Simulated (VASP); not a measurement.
# RbBr (R-3m) in VASP: single point with HSE06

Aim: the single point of RbBr with HSE06.

All numbers are computed with VASP 6.6.1; they aren't measurements. Logs are shortened: lines on timing, memory, paths and dates and some standing lists are left out, and cuts for length are marked.

## (1) The cell of the first run

The structure is trigonal, space group R-3m (No. 166). The conventional cell has a = 4.894 Å, b = 4.894 Å, c = 11.303 Å, α = 90.00°, β = 90.00°, γ = 120.00°. Rb (site symmetry -3m) has 6 Br at 3.40 Å within 4.5 Å. Within 4.5 Å of Br (site symmetry -3m) lie 6 Rb at 3.40 Å.

## (2) Single point, HSE06 (strain along [111] -5.7%)

Input file POSCAR:

```
RbBr
1.0
   -0.1319728349      3.3288532558      3.3288532558
    3.3288532558     -0.1319728349      3.3288532558
    3.3288532558      3.3288532558     -0.1319728349
Rb Br
1 1
Direct
    0.0000000000      0.0000000000      0.0000000000
    0.5000000000      0.5000000000      0.5000000000
```

Input file INCAR.step1:

```
SYSTEM = RbBr
  PREC = Accurate
  ENCUT = 520
  EDIFF = 1E-5
  ISMEAR = 0
  SIGMA = 0.01
  LREAL = .False.
  LASPH = .True.
  NELM = 80
  ALGO = Normal
  ISIF = 2
  LWAVE = .True.
  LCHARG = .False.
  GGA = PE
  NBANDS = 15
```

Input file INCAR.step2:

```
SYSTEM = RbBr
  PREC = Accurate
  ENCUT = 520
  EDIFF = 1E-7
  ISMEAR = 0
  SIGMA = 0.01
  LREAL = .False.
  LASPH = .True.
  NELM = 80
  ALGO = Normal
  ISIF = 2
  LWAVE = .False.
  LCHARG = .False.
  GGA = PE
  LHFCALC = .True.
  HFSCREEN = 0.2079
  PRECFOCK = Normal
  ISTART = 1
  NBANDS = 15
```

Input file KPOINTS:

```
regular mesh
0
Gamma
  4 4 4
  0 0 0
```

Potentials or basis: VASP PAW PBE potentials, release 64 (Rb_sv, Br).

Command:

```sh
> cat potpaw_PBE.64/Rb_sv/POTCAR potpaw_PBE.64/Br/POTCAR > POTCAR
> cp INCAR.step1 INCAR
> mpirun -np 1 vasp_std > vasp.out
> cp INCAR.step2 INCAR
> mpirun -np 1 vasp_std > vasp.out
```

OUTCAR:

```text
SYSTEM = RbBr
   PREC = Accurate
   ENCUT = 520
   EDIFF = 1E-7
   ISMEAR = 0
   LREAL = .False.
   LASPH = .True.
   NELM = 80
   ISIF = 2
   GGA = PE
   LHFCALC = .True.
   HFSCREEN = 0.2079
   PRECFOCK = Normal
   ISTART = 1

 ion  position               nearest neighbor table
   1  0.000  0.000  0.000-   2 3.40   2 3.40   2 3.40   2 3.40   2 3.40   2 3.40
   2  0.500  0.500  0.500-   1 3.40   1 3.40   1 3.40   1 3.40   1 3.40   1 3.40

  LATTYP: Found a trigonal (rhomboedric) cell.
 ALAT       =     4.7095588781
 COS(alpha) =     0.4599933713

  Lattice vectors:

 A1 = (  -0.1319728349,   3.3288532558,   3.3288532558)
 A2 = (   3.3288532558,  -0.1319728349,   3.3288532558)
 A3 = (   3.3288532558,   3.3288532558,  -0.1319728349)

Analysis of symmetry for initial positions (statically):
=====================================================================
 Subroutine PRICEL returns:
 Original cell was already a primitive cell.

 Routine SETGRP: Setting up the symmetry group for a
 trigonal (rhombohedral) supercell.

 Subroutine GETGRP returns: Found 12 space group operations
 (whereof 12 operations were pure point group operations)
 out of a pool of 12 trial point group operations.

The static configuration has the point symmetry D_3d.

Analysis of symmetry for dynamics (positions and initial velocities):
=====================================================================
 Subroutine PRICEL returns:
 Original cell was already a primitive cell.

 Routine SETGRP: Setting up the symmetry group for a
 trigonal (rhombohedral) supercell.

 Subroutine GETGRP returns: Found 12 space group operations
 (whereof 12 operations were pure point group operations)
 out of a pool of 12 trial point group operations.

The dynamic configuration has the point symmetry D_3d.

 Subroutine INISYM returns: Found 12 space group operations
 (whereof 12 operations are pure point group operations),
 and found     1 'primitive' translations

----------------------------------------------------------------------------------------

                                     Primitive cell

  volume of cell :      78.1608

  direct lattice vectors                    reciprocal lattice vectors
    -0.131972835  3.328853256  3.328853256    -0.141552411  0.147395943  0.147395943
     3.328853256 -0.131972835  3.328853256     0.147395943 -0.141552411  0.147395943
     3.328853256  3.328853256 -0.131972835     0.147395943  0.147395943 -0.141552411

  length of vectors
     4.709558878  4.709558878  4.709558878     0.251968674  0.251968674  0.251968674

  position of ions in fractional coordinates (direct lattice)
     0.000000000  0.000000000  0.000000000
     0.500000000  0.500000000  0.500000000

  ion indices of the primitive-cell ions
   primitive index   ion index
                 1           1
                 2           2

----------------------------------------------------------------------------------------

 KPOINTS: regular mesh

Automatic generation of k-mesh.
 Grid dimensions read from file:
 generate k-points for:    4    4    4

 Generating k-lattice:

  Cartesian coordinates                     Fractional coordinates (reciprocal lattice)
    -0.035388103  0.036848986  0.036848986     0.250000000  0.000000000  0.000000000
     0.036848986 -0.035388103  0.036848986     0.000000000  0.250000000  0.000000000
     0.036848986  0.036848986 -0.035388103     0.000000000  0.000000000  0.250000000

  Length of vectors
     0.062992169  0.062992169  0.062992169

  Shift w.r.t. Gamma in fractional coordinates (k-lattice)
     0.000000000  0.000000000  0.000000000

 Subroutine IBZKPT returns following result:
 ===========================================

 Found     13 irreducible k-points:

 Following reciprocal coordinates:
            Coordinates               Weight
  0.000000  0.000000  0.000000      1.000000
  0.250000  0.000000  0.000000      6.000000
  0.500000  0.000000  0.000000      3.000000
  0.250000  0.250000 -0.000000      6.000000
  0.500000  0.250000  0.000000     12.000000
 -0.250000  0.250000  0.000000      6.000000
  0.500000  0.500000 -0.000000      3.000000
  0.250000  0.250000  0.250000      2.000000
  0.500000  0.250000  0.250000      6.000000
 -0.250000  0.250000  0.250000      6.000000
  0.500000  0.500000  0.250000      6.000000
 -0.250000  0.500000  0.250000      6.000000
  0.500000  0.500000  0.500000      1.000000
   k-points           NKPTS =     13   k-points in BZ     NKDIM =     64   number of bands    NBANDS=     15
   number of dos      NEDOS =    301   number of ions     NIONS =      2
   total plane-waves  NPLWV =  46656
   dimension x,y,z NGX =    36 NGY =   36 NGZ =   36
   dimension x,y,z NGXF=    72 NGYF=   72 NGZF=   72
   ions per type =               1   1
   NGX,Y,Z   is equivalent  to a cutoff of  12.71, 12.71, 12.71 a.u.
   NGXF,Y,Z  is equivalent  to a cutoff of  25.42, 25.42, 25.42 a.u.
 SYSTEM =  RbBr
   PREC   = accura    normal or accurate (medium, high low for compatibility)
   ISTART =      1    job   : 0-new  1-cont  2-samecut
   ICHARG =      0    charge: 1-file 2-atom 10-const
   ISPIN  =      1    spin polarized calculation?
   LNONCOLLINEAR =      F non collinear calculations
   LSORBIT =      F    spin-orbit coupling
   LASPH  =      T    aspherical Exc in radial PAW
   ENCUT  =  520.0 eV  38.22 Ry    6.18 a.u.   8.76  8.76  8.76*2*pi/ulx,y,z
   NELM   =     80;   NELMIN=  2; NELMDL=  0     # of ELM steps
   EDIFF  = 0.1E-06   stopping-criterion for ELM
   LREAL  =      F    real-space projection
   EDIFFG = 0.1E-05   stopping-criterion for IOM
   NSW    =      0    number of steps for IOM
   IBRION =     -1    ionic relax: 0-MD 1-quasi-New 2-CG
   NFREE  =      0    steps in history (QN), initial steepest desc. (CG)
   ISIF   =      2    stress and relaxation
   ISYM   =      3    0-nonsym 1-usesym 2-fastsym
   POTIM  = 0.5000    time-step for ionic-motion
   TEBEG  =    0.0;   TEEND  =   0.0 temperature during run
   PSTRESS=    0.0 pullay stress
   NELECT =      16.0000    total number of electrons
   NUPDOWN=      -1.0000    fix difference up-down
   EMIN   =  10.00;   EMAX   =-10.00  energy-range for DOS
   EFERMI =   0.00;   METHOD = LEGACY
   ISMEAR =     0;   SIGMA  =   0.01  broadening in eV -4-tet -1-fermi 0-gaus
   EFERMI_NEDOS =   21; number of points for ismear=-14 and -15
   IALGO  =     38    algorithm
   IMIX   =      1    mixing-type and parameters
     AMIX     =   0.40;   BMIX     =  1.00
     AMIX_MAG =   1.60;   BMIX_MAG =  1.00
  volume/ion in A,a.u.               =      39.08       263.73
  Fermi-wavevector in a.u.,A,eV,Ry     =   0.964832  1.823269 12.665683  0.930901
  Thomas-Fermi vector in A             =   2.094497
   LORBIT       =      0    0 simple, 1 ext, 2 COOP (PROOUT), +10 PAW based schemes
   GGA     = PE    functional components
   LHFCALC =     T    Hartree Fock is set to
   PRECFOCK=normal    Normal, Fast or Accurate (Low or Medium for compatibility)
   ENCUT4O =  -1.0   cutoff for four orbital integrals eV
   NKREDX  =     1    reduce k-point grid by
   NKREDY  =     1    reduce k-point grid by
   NKREDZ  =     1    reduce k-point grid by
   AEXX    =    0.2500 exact exchange contribution
   HFSCREEN=    0.2079 screening length (either q_TF or 0.3 A-1)
   HFSCREENC=   0.2079 screening length for correlation (either q_TF or 0.3 A-1)
   ENCUTFOCK=  -1.0 apply spherical cutoff to Coloumb kernel
   IVDW    =     0    specifies the selected vdW correction
   LEPSILON=     F    determine dielectric tensor
   LRPA    =     F    only Hartree local field effects (RPA)
 non-spin polarized calculation
 Gauss-broadening in eV      SIGMA  =   0.01
  energy-cutoff  :      520.00
  volume of cell :       78.16
 maximum number of plane-waves:      2114
  NGX = 28; NGY = 28; NGZ = 28

 number of electron      16.0000000 magnetization

 Free energy of the ion-electron system (eV)
  ---------------------------------------------------
  ext. energy  EPLUGINS =         0.00000000
  ---------------------------------------------------
  free energy    TOTEN  =        -7.04570154 eV

  energy without entropy =       -7.04570154  energy(sigma->0) =       -7.04570154

 E-fermi :  -2.3771     XC(G=0):  -6.1710

 val. band max:       -2.4443940411   @ k =   0.0000   0.0000   0.0000
 cond. band min:       3.0855597582   @ k =   0.0000   0.0000   0.0000
 fundamental gap:      5.5299537992
 Fermi energy:        -2.3771478168

 k-point     1 :       0.0000    0.0000    0.0000
  band No.  band energies     occupation
      1     -28.5526      2.00000
      2     -15.7429      2.00000
      3     -11.4712      2.00000
      4     -11.4712      2.00000
      5     -11.4645      2.00000
      6      -2.5342      2.00000
      7      -2.5342      2.00000
      8      -2.4444      2.00000
      9       3.0856      0.00000
     10       5.8747      0.00000
     11       5.8747      0.00000
     12       6.4068      0.00000
     13       7.0543      0.00000
     14       7.0543      0.00000
     15       9.6996      0.00000

 k-point     2 :       0.2500    0.0000    0.0000
  band No.  band energies     occupation
      1     -28.5467      2.00000
      2     -15.7698      2.00000
      3     -11.4721      2.00000
      4     -11.4682      2.00000
      5     -11.4274      2.00000
      6      -3.1167      2.00000
      7      -2.7361      2.00000
      8      -2.6438      2.00000
      9       4.3801      0.00000
     10       5.8461      0.00000
     11       6.6211      0.00000
     12       7.1072      0.00000
     13       7.9617      0.00000
     14       8.0271      0.00000
     15      11.3649      0.00000

 k-point     3 :       0.5000    0.0000    0.0000
  band No.  band energies     occupation
      1     -28.5409      2.00000
      2     -15.7963      2.00000
      3     -11.4795      2.00000
      4     -11.4651      2.00000
      5     -11.3836      2.00000
      6      -3.5910      2.00000
      7      -2.9234      2.00000
      8      -2.8179      2.00000
      9       5.5253      0.00000
     10       6.4905      0.00000
     11       8.1947      0.00000
     12       8.7280      0.00000
     13       8.8612      0.00000
     14       9.3272      0.00000
     15      10.0384      0.00000

 k-point     4 :       0.2500    0.2500   -0.0000
  band No.  band energies     occupation
      1     -28.5444      2.00000
      2     -15.7424      2.00000
      3     -11.5167      2.00000
      4     -11.5093      2.00000
      5     -11.4568      2.00000
      6      -3.1671      2.00000
      7      -2.6498      2.00000
      8      -2.5758      2.00000
      9       4.5040      0.00000
     10       4.9113      0.00000
     11       7.4653      0.00000
     12       7.5693      0.00000
     13       7.7814      0.00000
     14       8.5869      0.00000
     15      11.1941      0.00000
[... 109 lines left out ...]
 k-point    11 :       0.5000    0.5000    0.2500
  band No.  band energies     occupation
      1     -28.5371      2.00000
      2     -15.7219      2.00000
      3     -11.5766      2.00000
      4     -11.5223      2.00000
      5     -11.5004      2.00000
      6      -3.2332      2.00000
      7      -2.9050      2.00000
      8      -2.8580      2.00000
      9       5.1209      0.00000
     10       6.2567      0.00000
     11       7.9256      0.00000
     12       8.4149      0.00000
     13       8.5819      0.00000
     14       9.2922      0.00000
     15      10.0924      0.00000

 k-point    12 :      -0.2500    0.5000    0.2500
  band No.  band energies     occupation
      1     -28.5364      2.00000
      2     -15.7074      2.00000
      3     -11.6365      2.00000
      4     -11.6038      2.00000
      5     -11.4399      2.00000
      6      -3.0539      2.00000
      7      -2.9039      2.00000
      8      -2.8619      2.00000
      9       5.8059      0.00000
     10       5.8068      0.00000
     11       7.2012      0.00000
     12       7.6070      0.00000
     13       9.9766      0.00000
     14      10.0295      0.00000
     15      10.1446      0.00000

 k-point    13 :       0.5000    0.5000    0.5000
  band No.  band energies     occupation
      1     -28.5376      2.00000
      2     -15.7675      2.00000
      3     -11.4806      2.00000
      4     -11.4806      2.00000
      5     -11.4375      2.00000
      6      -3.5762      2.00000
      7      -2.9915      2.00000
      8      -2.9915      2.00000
      9       5.5519      0.00000
     10       6.7328      0.00000
     11       8.6471      0.00000
     12       8.6471      0.00000
     13       8.9191      0.00000
     14       8.9191      0.00000
     15      10.2970      0.00000

------------------------ aborting loop because EDIFF is reached ----------------------------------------

  FORCE on cell =-STRESS in cart. coord.  units (eV):
  Direction    XX          YY          ZZ          XY          YZ          ZX
  --------------------------------------------------------------------------------------
  -------------------------------------------------------------------------------------
  Total        0.6104244      0.6104244      0.6104244      0.0592785      0.0592785      0.0592785
  in kB       12.5127725     12.5127725     12.5127725      1.2151187      1.2151187      1.2151187
  external PRESSURE =      12.5127725 kB  Pullay stress =       0.0000000 kB

 VOLUME and BASIS-vectors are now :
 -----------------------------------------------------------------------------
  energy-cutoff  :      520.00
  volume of cell :       78.16
      direct lattice vectors                 reciprocal lattice vectors
    -0.131972835  3.328853256  3.328853256    -0.141552411  0.147395943  0.147395943
     3.328853256 -0.131972835  3.328853256     0.147395943 -0.141552411  0.147395943
     3.328853256  3.328853256 -0.131972835     0.147395943  0.147395943 -0.141552411

 POSITION                                       TOTAL-FORCE (eV/Angst)
 -----------------------------------------------------------------------------------
      0.00000      0.00000      0.00000         0.000000     -0.000000     -0.000000
      3.26287      3.26287      3.26287        -0.000000      0.000000      0.000000
 -----------------------------------------------------------------------------------
    total drift:                               -0.000000     -0.000000     -0.000000

  FREE ENERGIE OF THE ION-ELECTRON SYSTEM (eV)
  ---------------------------------------------------
  free  energy   TOTEN  =        -7.0457015422 eV

  energy  without entropy=       -7.0457015422  energy(sigma->0) =       -7.04570154
```

Wall time 8.5 min (1 thread of Intel Xeon 6975P-C (Granite Rapids), shared host); peak memory 0.32 GiB.

Results:

```
Free energy            : -7.0457 eV
Pressure               : 1.3 GPa
Band gap on the k mesh : 5.53 eV
```

Stress tensor (GPa, compression positive):
```
1.25 0.12 0.12
0.12 1.25 0.12
0.12 0.12 1.25
```

Caveat: the cell differs from its parent crystal (strain along [111] -5.7%); the PAW data sets were made with another functional, which shifts forces and pressure a little.
